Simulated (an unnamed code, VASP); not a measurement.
# WC in VASP and in the unnamed code

```xyz
8
Lattice="0.0000 4.6077 5.4546 2.5930 0.0000 5.4546 2.5930 4.6077 0.0000" Properties=species:S:1:pos:R:3 pbc="T T T"
W     3.8896    6.9115    9.4097
W     1.2965    2.3038    3.9551
W     3.8896    6.9115    6.9541
W     1.2965    2.3038    1.4995
C     2.5930    8.4747    4.6967
C     2.5930    8.4747    6.2125
C     2.5930    0.7406    4.6967
C     2.5930    0.7406    6.2125
```

Alike in both runs: functional PBE; k mesh 10 × 10 × 10; occupations gaussian, width 0.1 eV; no spin polarisation.

The unnamed code relaxed the structure, and its values are those at the end. VASP's run is a single point on that final structure, the one shown.

```csv
,VASP,unnamed code
version,VASP 6.6.1,unnamed code
potentials or method,"VASP PAW PBE potentials, release 64 (W_sv, C), cutoff 520 eV","scalar-relativistic, plane waves, PAW"
valence electrons in the cell,72,72
```

VASP gave:

```
gap on the k mesh at the Fermi level (eV) : none
pressure (GPa)                            : 0.5
rms of the force components (eV/Å)        : 0.028
```

**Question.** Which values does the unnamed code return?

**Answer.** gap on the k mesh at the Fermi level (eV): none; pressure (GPa): 0.0; rms of the force components (eV/Å): 0.001.

A gap of «none» marks a metal or a gap that the smearing closes.

Neither program's run includes spin-orbit coupling.

Time and hardware:

- unnamed code: 13 min of wall time on 1 thread (processor not recorded), started by `dft run input.yaml --threads 1 --pin off --max-ram 2560MiB --backend cpu --events-out ev --progress --plain --runs-dir out`.

Each run was timed once on a shared host, so it is rough. The unnamed code's time covers its whole relaxation, of 7 steps. The unnamed code was a development build.
